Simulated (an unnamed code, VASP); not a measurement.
**Zn4SeS3: VASP beside the unnamed code**

Contents of INCAR:

```
SYSTEM = Zn4SeS3
  PREC = Accurate
  ENCUT = 520
  EDIFF = 1E-6
  ISMEAR = 0
  SIGMA = 0.1
  LREAL = .FALSE.
  LASPH = .TRUE.
  NELM = 60
  ALGO = Normal
  ISIF = 2
  LWAVE = .FALSE.
  LCHARG = .TRUE.
  GGA = PE
  LELF = .TRUE.
  LVHAR = .TRUE.
  NBANDS = 46
```

KPOINTS

```
regular mesh
0
G
  4 4 4
  0 0 0
```

File POSCAR:

```
Zn4SeS3
1.0
   -2.7014361800      2.7014361800      5.4028723700
    2.7014361800     -2.7014361800      5.4028723700
    2.7014361800      2.7014361800     -5.4028723700
Zn Se S
4 1 3
Direct
    0.3750000000      0.8750000000      0.0000000000
    0.1250000000      0.1250000000      0.5000000000
    0.8750000000      0.3750000000      0.0000000000
    0.6250000000      0.6250000000      0.5000000000
    0.5000000000      0.5000000000      0.0000000000
    0.7500000000      0.2500000000      0.5000000000
    0.2500000000      0.7500000000      0.5000000000
    0.0000000000      0.0000000000      0.0000000000
```

Input for the unnamed code:

```yaml
crystal:
  lattice:
    - [-2.70143618, 2.70143618, 5.40287237]
    - [2.70143618, -2.70143618, 5.40287237]
    - [2.70143618, 2.70143618, -5.40287237]
  atoms:
    - { symbol: Zn, position: [0.375, 0.875, 0.0] }
    - { symbol: Zn, position: [0.125, 0.125, 0.5] }
    - { symbol: Zn, position: [0.875, 0.375, 0.0] }
    - { symbol: Zn, position: [0.625, 0.625, 0.5] }
    - { symbol: Se, position: [0.5, 0.5, 0.0] }
    - { symbol: S, position: [0.75, 0.25, 0.5] }
    - { symbol: S, position: [0.25, 0.75, 0.5] }
    - { symbol: S, position: [0.0, 0.0, 0.0] }
basis:
  ecutwfc: 420
kpoints:
  mp_grid: { grid: [4, 4, 4] }
hamiltonian:
  xc: pbe
scf:
  occupations: { method: gaussian, width: 0.1 }
  lower_state_search: "off"
output:
  forces: true
  stress: true
  eigenvalues: true
```

Alike in both runs: task single point; functional PBE; k mesh 4 × 4 × 4; occupations gaussian, width 0.1 eV; no spin polarisation.

```csv
,VASP,unnamed code
version,VASP 6.6.1,unnamed code
potentials or method,"VASP PAW PBE potentials, release 64 (Zn, Se, S)","scalar-relativistic, plane waves, PAW"
plane-wave cutoff (eV),520,420
valence electrons in the cell,72,82
```

The unnamed code gave:

```
gap on the k mesh at the Fermi level (eV) : 2.06
least direct gap on the mesh (eV)         : 2.06
pressure (GPa)                            : 5.0
rms of the force components (eV/Å)        : 0.319
```

Estimate VASP's values.

gap on the k mesh at the Fermi level (eV): 2.07; least direct gap on the mesh (eV): 2.07; pressure (GPa): 5.2; rms of the force components (eV/Å): 0.326.

Atom by atom the forces differ by 0.007 eV/Å (rms over components). VASP's potentials hold 72 valence electrons a cell and the unnamed code's 82, so a difference there can come from the potentials and not from the codes.

Time and hardware:

- unnamed code: 19 s of wall time on 1 thread of an Intel Xeon at 2.5 GHz (Skylake/Cascade Lake), started by `dft run input.yaml --threads 1 --pin off --max-ram 2560MiB --backend cpu --events-out ev --progress --plain --runs-dir out`.

Each run was timed once on a shared host, so it is rough. A run may also have computed things that aren't shown. The unnamed code was a development build.
